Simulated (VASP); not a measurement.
# GaN (Pm-3m) in VASP: notebook

The runs below take GaN through single point, with r2SCAN, r2SCAN+rVV10.

Everything below comes from runs of VASP 6.6.1. Logs are shortened: lines on timing, memory, paths and dates and some standing lists are left out, and cuts for length are marked.

## (1) The cell of the first run

The structure is cubic, space group Pm-3m (No. 221). Conventional cell: a = 2.696 Å, b = 2.696 Å, c = 2.696 Å, α = 90.00°, β = 90.00°, γ = 90.00°. Within 3.1 Å of Ga (site symmetry m-3m) lie 8 N at 2.33 Å and 6 Ga at 2.70 Å. Within 3.1 Å of N (site symmetry m-3m) lie 8 Ga at 2.33 Å and 6 N at 2.70 Å.

## (2) Single point, r2SCAN

Contents of POSCAR:

```
GaN
1.0
    2.6955546006      0.0000000000      0.0000000000
    0.0000000000      2.6955546006      0.0000000000
    0.0000000000      0.0000000000      2.6955546006
Ga N
1 1
Direct
    0.0000000000      0.0000000000      0.0000000000
    0.5000000000      0.5000000000      0.5000000000
```

Contents of INCAR.step1:

```
SYSTEM = GaN
  PREC = Accurate
  ENCUT = 660
  ISMEAR = -1
  SIGMA = 0.2
  LREAL = .FALSE.
  LASPH = .TRUE.
  NELM = 120
  NBANDS = 16
  GGA = PE
  ALGO = Normal
  EDIFF = 1E-5
  LWAVE = .TRUE.
  LCHARG = .FALSE.
  GGA_COMPAT = .FALSE.
```

Contents of INCAR.step2:

```
SYSTEM = GaN
  PREC = Accurate
  ENCUT = 660
  EDIFF = 1E-6
  ISMEAR = -1
  SIGMA = 0.2
  LREAL = .FALSE.
  LASPH = .TRUE.
  NELM = 120
  ALGO = Normal
  ISIF = 2
  LWAVE = .FALSE.
  LCHARG = .FALSE.
  METAGGA = R2SCAN
  LMIXTAU = .TRUE.
  NBANDS = 16
  ISTART = 1
  GGA_COMPAT = .FALSE.
```

Contents of KPOINTS:

```
regular mesh
0
G
  6 6 6
  0 0 0
```

Potentials or basis: VASP PAW PBE potentials, release 64 (Ga_d, N).

Started as:

```bash
$ cat potpaw_PBE.64/Ga_d/POTCAR potpaw_PBE.64/N/POTCAR > POTCAR
$ cp INCAR.step1 INCAR
$ mpirun -np 1 vasp_std > vasp.out
$ cp INCAR.step2 INCAR
$ mpirun -np 1 vasp_std > vasp.out
```

OUTCAR:

```text
SYSTEM = GaN
   PREC = Accurate
   ENCUT = 660
   EDIFF = 1E-6
   ISMEAR = -1
   LREAL = .FALSE.
   LASPH = .TRUE.
   NELM = 120
   ISIF = 2
   METAGGA = R2SCAN
   ISTART = 1

 ion  position               nearest neighbor table
   1  0.000  0.000  0.000-   2 2.33   2 2.33   2 2.33   2 2.33   2 2.33   2 2.33   2 2.33   2 2.33

   2  0.500  0.500  0.500-   1 2.33   1 2.33   1 2.33   1 2.33   1 2.33   1 2.33   1 2.33   1 2.33

  LATTYP: Found a simple cubic cell.
 ALAT       =     2.6955546006

  Lattice vectors:

 A1 = (   2.6955546006,   0.0000000000,   0.0000000000)
 A2 = (   0.0000000000,   2.6955546006,   0.0000000000)
 A3 = (   0.0000000000,   0.0000000000,   2.6955546006)

Analysis of symmetry for initial positions (statically):
=====================================================================
 Subroutine PRICEL returns:
 Original cell was already a primitive cell.

 Routine SETGRP: Setting up the symmetry group for a
 simple cubic supercell.

 Subroutine GETGRP returns: Found 48 space group operations
 (whereof 48 operations were pure point group operations)
 out of a pool of 48 trial point group operations.

The static configuration has the point symmetry O_h .

Analysis of symmetry for dynamics (positions and initial velocities):
=====================================================================
 Subroutine PRICEL returns:
 Original cell was already a primitive cell.

 Routine SETGRP: Setting up the symmetry group for a
 simple cubic supercell.

 Subroutine GETGRP returns: Found 48 space group operations
 (whereof 48 operations were pure point group operations)
 out of a pool of 48 trial point group operations.

The dynamic configuration has the point symmetry O_h .

 Subroutine INISYM returns: Found 48 space group operations
 (whereof 48 operations are pure point group operations),
 and found     1 'primitive' translations

----------------------------------------------------------------------------------------

                                     Primitive cell

  volume of cell :      19.5859

  direct lattice vectors                    reciprocal lattice vectors
     2.695554601  0.000000000  0.000000000     0.370981170  0.000000000  0.000000000
     0.000000000  2.695554601  0.000000000     0.000000000  0.370981170  0.000000000
     0.000000000  0.000000000  2.695554601     0.000000000  0.000000000  0.370981170

  length of vectors
     2.695554601  2.695554601  2.695554601     0.370981170  0.370981170  0.370981170

  position of ions in fractional coordinates (direct lattice)
     0.000000000  0.000000000  0.000000000
     0.500000000  0.500000000  0.500000000

  ion indices of the primitive-cell ions
   primitive index   ion index
                 1           1
                 2           2

----------------------------------------------------------------------------------------

 KPOINTS: regular mesh

Automatic generation of k-mesh.
 Grid dimensions read from file:
 generate k-points for:    6    6    6

 Generating k-lattice:

  Cartesian coordinates                     Fractional coordinates (reciprocal lattice)
     0.061830195  0.000000000  0.000000000     0.166666667  0.000000000  0.000000000
     0.000000000  0.061830195  0.000000000     0.000000000  0.166666667  0.000000000
     0.000000000  0.000000000  0.061830195     0.000000000  0.000000000  0.166666667

  Length of vectors
     0.061830195  0.061830195  0.061830195

  Shift w.r.t. Gamma in fractional coordinates (k-lattice)
     0.000000000  0.000000000  0.000000000

 Subroutine IBZKPT returns following result:
 ===========================================

 Found     20 irreducible k-points:

 Following reciprocal coordinates:
            Coordinates               Weight
  0.000000  0.000000  0.000000      1.000000
  0.166667  0.000000  0.000000      6.000000
  0.333333  0.000000  0.000000      6.000000
  0.500000  0.000000  0.000000      3.000000
  0.166667  0.166667  0.000000     12.000000
  0.333333  0.166667  0.000000     24.000000
[... 12 lines left out ...]
  0.500000  0.500000  0.333333      6.000000
  0.500000  0.500000  0.500000      1.000000
   k-points           NKPTS =     20   k-points in BZ     NKDIM =     20   number of bands    NBANDS=     16
   number of dos      NEDOS =    301   number of ions     NIONS =      2
   total plane-waves  NPLWV =  13824
   dimension x,y,z NGX =    24 NGY =   24 NGZ =   24
   dimension x,y,z NGXF=    48 NGYF=   48 NGZF=   48
   ions per type =               1   1
   NGX,Y,Z   is equivalent  to a cutoff of  14.80, 14.80, 14.80 a.u.
   NGXF,Y,Z  is equivalent  to a cutoff of  29.60, 29.60, 29.60 a.u.
 SYSTEM =  GaN
   PREC   = accura    normal or accurate (medium, high low for compatibility)
   ISTART =      1    job   : 0-new  1-cont  2-samecut
   ICHARG =      0    charge: 1-file 2-atom 10-const
   ISPIN  =      1    spin polarized calculation?
   LNONCOLLINEAR =      F non collinear calculations
   LSORBIT =      F    spin-orbit coupling
   LASPH  =      T    aspherical Exc in radial PAW
   ENCUT  =  660.0 eV  48.51 Ry    6.96 a.u.   5.65  5.65  5.65*2*pi/ulx,y,z
   NELM   =    120;   NELMIN=  2; NELMDL=  0     # of ELM steps
   EDIFF  = 0.1E-05   stopping-criterion for ELM
   LREAL  =      F    real-space projection
   EDIFFG = 0.1E-04   stopping-criterion for IOM
   NSW    =      0    number of steps for IOM
   IBRION =     -1    ionic relax: 0-MD 1-quasi-New 2-CG
   NFREE  =      0    steps in history (QN), initial steepest desc. (CG)
   ISIF   =      2    stress and relaxation
   ISYM   =      2    0-nonsym 1-usesym 2-fastsym
   POTIM  = 0.5000    time-step for ionic-motion
   TEBEG  =    0.0;   TEEND  =   0.0 temperature during run
   PSTRESS=    0.0 pullay stress
   NELECT =      18.0000    total number of electrons
   NUPDOWN=      -1.0000    fix difference up-down
   EMIN   =  10.00;   EMAX   =-10.00  energy-range for DOS
   EFERMI =   0.00;   METHOD = LEGACY
   ISMEAR =    -1;   SIGMA  =   0.20  broadening in eV -4-tet -1-fermi 0-gaus
   EFERMI_NEDOS =   21; number of points for ismear=-14 and -15
   IALGO  =     38    algorithm
   IMIX   =      4    mixing-type and parameters
     AMIX     =   0.40;   BMIX     =  1.00
     AMIX_MAG =   1.60;   BMIX_MAG =  1.00
  volume/ion in A,a.u.               =       9.79        66.09
  Fermi-wavevector in a.u.,A,eV,Ry     =   1.591662  3.007805 34.468838  2.533388
  Thomas-Fermi vector in A             =   2.690168
   LORBIT       =      0    0 simple, 1 ext, 2 COOP (PROOUT), +10 PAW based schemes
   METAGGA = R2SCAN    functional components
   LHFCALC =     F    Hartree Fock is set to
   AEXX    =    0.0000 exact exchange contribution
   IVDW    =     0    specifies the selected vdW correction
   LEPSILON=     F    determine dielectric tensor
   LRPA    =     F    only Hartree local field effects (RPA)
 non-spin polarized calculation
  energy-cutoff  :      660.00
  volume of cell :       19.59
 maximum number of plane-waves:       768
 NGX is ok and might be reduce to    24

 number of electron      18.0000005 magnetization

 Free energy of the ion-electron system (eV)
  ---------------------------------------------------
  ext. energy  EPLUGINS =         0.00000000
  ---------------------------------------------------
  free energy    TOTEN  =       -18.33940136 eV

  energy without entropy =      -18.21782360  energy(sigma->0) =      -18.27861248

 E-fermi :   8.3665     XC(G=0): -14.1646

 val. band max:        8.3596168625   @ k =   0.5000   0.1667   0.0000
 cond. band min:       8.3688727005   @ k =   0.3333   0.3333   0.0000
 fundamental gap:      0.0092558380
 Fermi energy:         8.3665082003

 k-point     1 :       0.0000    0.0000    0.0000
  band No.  band energies     occupation
      1     -10.2242      2.00000
      2      -7.8727      2.00000
      3      -7.8727      2.00000
      4      -7.3210      2.00000
      5      -7.3210      2.00000
      6      -7.3210      2.00000
[... 8 lines left out ...]
     15      23.3080      0.00000
     16      37.0113      0.00000

 k-point     2 :       0.1667    0.0000    0.0000
  band No.  band energies     occupation
      1      -9.7778      2.00000
      2      -7.8603      2.00000
      3      -7.7866      2.00000
      4      -7.3725      2.00000
      5      -7.3725      2.00000
      6      -7.3167      2.00000
[... 8 lines left out ...]
     15      24.9290      0.00000
     16      32.2063      0.00000

 k-point     3 :       0.3333    0.0000    0.0000
  band No.  band energies     occupation
      1      -8.6138      2.00000
      2      -7.8355      2.00000
      3      -7.6162      2.00000
      4      -7.4730      2.00000
      5      -7.4730      2.00000
      6      -7.3081      2.00000
[... 8 lines left out ...]
     15      27.2703      0.00000
     16      29.9183      0.00000

 k-point     4 :       0.5000    0.0000    0.0000
  band No.  band energies     occupation
      1      -7.8230      2.00000
      2      -7.6726      2.00000
      3      -7.6082      2.00000
      4      -7.5220      2.00000
      5      -7.5220      2.00000
      6      -7.3037      2.00000
[... 8 lines left out ...]
     15      23.8095      0.00000
     16      34.2068      0.00000

 k-point     5 :       0.1667    0.1667    0.0000
  band No.  band energies     occupation
      1      -9.3815      2.00000
      2      -7.8146      2.00000
      3      -7.7299      2.00000
      4      -7.3774      2.00000
      5      -7.3749      2.00000
      6      -7.3553      2.00000
[... 8 lines left out ...]
     15      26.7577      0.00000
     16      30.2302      0.00000

 k-point     6 :       0.3333    0.1667    0.0000
  band No.  band energies     occupation
      1      -8.5228      2.00000
      2      -7.7811      2.00000
      3      -7.5791      2.00000
      4      -7.4607      2.00000
      5      -7.3496      2.00000
      6      -7.1558      2.00000
[... 8 lines left out ...]
     15      28.2996      0.00000
     16      31.1297      0.00000

 k-point     7 :       0.5000    0.1667    0.0000
  band No.  band energies     occupation
      1      -8.1872      2.00000
      2      -7.7657      2.00000
      3      -7.5133      2.00000
      4      -7.5064      2.00000
      5      -7.3431      2.00000
      6      -6.6432      2.00000
[... 8 lines left out ...]
     15      27.5792      0.00000
     16      31.6352      0.00000

 k-point     8 :       0.3333    0.3333    0.0000
  band No.  band energies     occupation
      1      -8.4849      2.00000
      2      -7.7208      2.00000
      3      -7.4432      2.00000
      4      -7.4244      2.00000
      5      -7.3852      2.00000
      6      -6.1836      2.00000
[... 8 lines left out ...]
     15      28.8602      0.00000
     16      29.1656      0.00000

 k-point     9 :       0.5000    0.3333    0.0000
  band No.  band energies     occupation
      1      -8.4990      2.00000
      2      -7.6963      2.00000
      3      -7.4749      2.00000
      4      -7.4208      2.00000
      5      -7.2880      2.00000
      6      -5.3759      2.00000
[... 8 lines left out ...]
     15      28.8716      0.00000
     16      30.9036      0.00000
[... 96 lines left out ...]
 k-point    15 :       0.5000    0.3333    0.1667
  band No.  band energies     occupation
      1      -8.3570      2.00000
      2      -7.5897      2.00000
      3      -7.5773      2.00000
      4      -7.5086      2.00000
      5      -7.2738      2.00000
      6      -5.1856      2.00000
[... 8 lines left out ...]
     15      28.0228      0.00000
     16      29.2848      0.00000

 k-point    16 :       0.5000    0.5000    0.1667
  band No.  band energies     occupation
      1      -8.4223      2.00000
      2      -7.5598      2.00000
      3      -7.5598      2.00000
      4      -7.5447      2.00000
      5      -7.1697      2.00000
      6      -4.5557      2.00000
[... 8 lines left out ...]
     15      28.5382      0.00000
     16      28.5382      0.00000

 k-point    17 :       0.3333    0.3333    0.3333
  band No.  band energies     occupation
      1      -8.1490      2.00000
      2      -7.6767      2.00000
      3      -7.6767      2.00000
      4      -7.3538      2.00000
      5      -7.3538      2.00000
      6      -5.2114      2.00000
[... 8 lines left out ...]
     15      28.1176      0.00000
     16      28.1176      0.00000

 k-point    18 :       0.5000    0.3333    0.3333
  band No.  band energies     occupation
      1      -8.0995      2.00000
      2      -7.7503      2.00000
      3      -7.6724      2.00000
      4      -7.3484      2.00000
      5      -7.2369      2.00000
      6      -4.7699      2.00000
[... 8 lines left out ...]
     15      28.2547      0.00000
     16      29.1770      0.00000

 k-point    19 :       0.5000    0.5000    0.3333
  band No.  band energies     occupation
      1      -8.0407      2.00000
      2      -7.7459      2.00000
      3      -7.7459      2.00000
      4      -7.2909      2.00000
      5      -7.1652      2.00000
      6      -4.5214      2.00000
[... 8 lines left out ...]
     15      29.2999      0.00000
     16      29.2999      0.00000

 k-point    20 :       0.5000    0.5000    0.5000
  band No.  band energies     occupation
      1      -7.8325      2.00000
      2      -7.8325      2.00000
      3      -7.8325      2.00000
      4      -7.1629      2.00000
      5      -7.1629      2.00000
      6      -4.4983      2.00000
[... 8 lines left out ...]
     15      29.5896      0.00000
     16      29.5896      0.00000

------------------------ aborting loop because EDIFF is reached ----------------------------------------

  FORCE on cell =-STRESS in cart. coord.  units (eV):
  Direction    XX          YY          ZZ          XY          YZ          ZX
  --------------------------------------------------------------------------------------
  -------------------------------------------------------------------------------------
  Total        0.2188058      0.2188058      0.2188058      0.0000000     -0.0000000      0.0000000
  in kB       17.8988417     17.8988417     17.8988417      0.0000000     -0.0000000      0.0000000
  external PRESSURE =      17.8988417 kB  Pullay stress =       0.0000000 kB

 VOLUME and BASIS-vectors are now :
 -----------------------------------------------------------------------------
  energy-cutoff  :      660.00
  volume of cell :       19.59
      direct lattice vectors                 reciprocal lattice vectors
     2.695554601  0.000000000  0.000000000     0.370981170  0.000000000  0.000000000
     0.000000000  2.695554601  0.000000000     0.000000000  0.370981170  0.000000000
     0.000000000  0.000000000  2.695554601     0.000000000  0.000000000  0.370981170

 POSITION                                       TOTAL-FORCE (eV/Angst)
 -----------------------------------------------------------------------------------
      0.00000      0.00000      0.00000         0.000000      0.000000      0.000000
      1.34778      1.34778      1.34778         0.000000      0.000000      0.000000
 -----------------------------------------------------------------------------------
    total drift:                                0.000000      0.000000     -0.000000

  FREE ENERGIE OF THE ION-ELECTRON SYSTEM (eV)
  ---------------------------------------------------
  free  energy   TOTEN  =       -18.3394013634 eV

  energy  without entropy=      -18.2178235985  energy(sigma->0) =      -18.27861248
```

Run time: 56 s. Hardware: 1 thread of Intel Xeon 8259CL, shared host; peak memory 0.15 GiB.

What came out:

```
Free energy            : -18.3394 eV
Pressure               : 1.8 GPa
Band gap on the k mesh : zero (bands 9 and 10 overlap by 1.48 eV)
```

Levels at points of the mesh, in eV from the Fermi level:
```
           k point  band 6  band 7  band 8  band 9  band 10  band 11  band 12  band 13
(0.00, 0.00, 0.00)  -15.69   -1.64   -1.64   -1.64    -1.48    10.42    10.42    14.94
(0.50, 0.00, 0.00)  -15.67  -10.04   -0.11   -0.11     4.01     5.65    11.44    11.44
(0.50, 0.50, 0.00)  -12.94   -6.91   -6.91   -2.54     0.31     9.09     9.09    14.57
(0.50, 0.50, 0.50)  -12.86   -3.48   -3.48   -3.48     1.52     1.52     1.52     3.70
```

Caveat: the k points lie up to 0.39 Å⁻¹ apart, too coarse for converged energies and pressures of a metal; the structure was generated, so it needn't be the stable form of GaN; the PAW data sets were made with another functional, which shifts forces and pressure a little.

## (3) Single point, r2SCAN+rVV10

POSCAR is that of step 2.

Contents of INCAR.step1:

```
ALGO = Normal ; EDIFF = 1E-5
ENCUT = 660 ; GGA = PE
GGA_COMPAT = False ; ISMEAR = -1
LASPH = True ; LCHARG = False
LREAL = False ; LWAVE = True
NBANDS = 16 ; NELM = 120
PREC = Accurate ; SIGMA = 0.02
```

Contents of INCAR.step2:

```
ALGO = Normal ; BPARAM = 11.95
CPARAM = 0.0093 ; EDIFF = 1E-6
ENCUT = 660 ; GGA_COMPAT = False
ISIF = 2 ; ISMEAR = -1
ISTART = 1 ; IVDW_NL = 2
LASPH = True ; LCHARG = True
LELF = True ; LMIXTAU = True
LREAL = False ; LUSE_VDW = True
LVHAR = True ; LWAVE = False
METAGGA = R2SCAN ; NBANDS = 16
NELM = 120 ; PREC = Accurate
SIGMA = 0.02
```

Contents of KPOINTS:

```
k-points
0
Gamma
  6 6 6
```

Potentials or basis: VASP PAW PBE potentials, release 64 (Ga_d, N).

Started as:

```bash
$ cat potpaw_PBE.64/Ga_d/POTCAR potpaw_PBE.64/N/POTCAR > POTCAR
$ cp INCAR.step1 INCAR
$ mpirun -np 1 vasp_std > vasp.out
$ cp INCAR.step2 INCAR
$ mpirun -np 1 vasp_std > vasp.out
```

Wall time 98 s (1 thread of Intel Xeon 8259CL, shared host); peak memory 0.22 GiB.

Results (log left out):

| Quantity | Value |
| --- | --- |
| Free energy | -17.8381 eV |
| Pressure | -0.5 GPa |
| Band gap on the k mesh | zero (bands 9 and 10 overlap by 1.49 eV) |

Levels at points of the mesh, in eV from the Fermi level:
```tsv
k point	band 6	band 7	band 8	band 9	band 10	band 11	band 12	band 13
(0.00, 0.00, 0.00)	-15.68	-1.64	-1.64	-1.64	-1.49	10.38	10.38	14.92
(0.50, 0.00, 0.00)	-15.67	-10.06	-0.10	-0.10	3.99	5.66	11.41	11.41
(0.50, 0.50, 0.00)	-12.93	-6.93	-6.93	-2.57	0.32	9.08	9.08	14.53
(0.50, 0.50, 0.50)	-12.86	-3.48	-3.48	-3.48	1.49	1.49	1.49	3.69
```

Caveat: the k points lie up to 0.39 Å⁻¹ apart, too coarse for converged energies and pressures of a metal; the structure was generated, so it needn't be the stable form of GaN; the PAW data sets were made with another functional, which shifts forces and pressure a little.
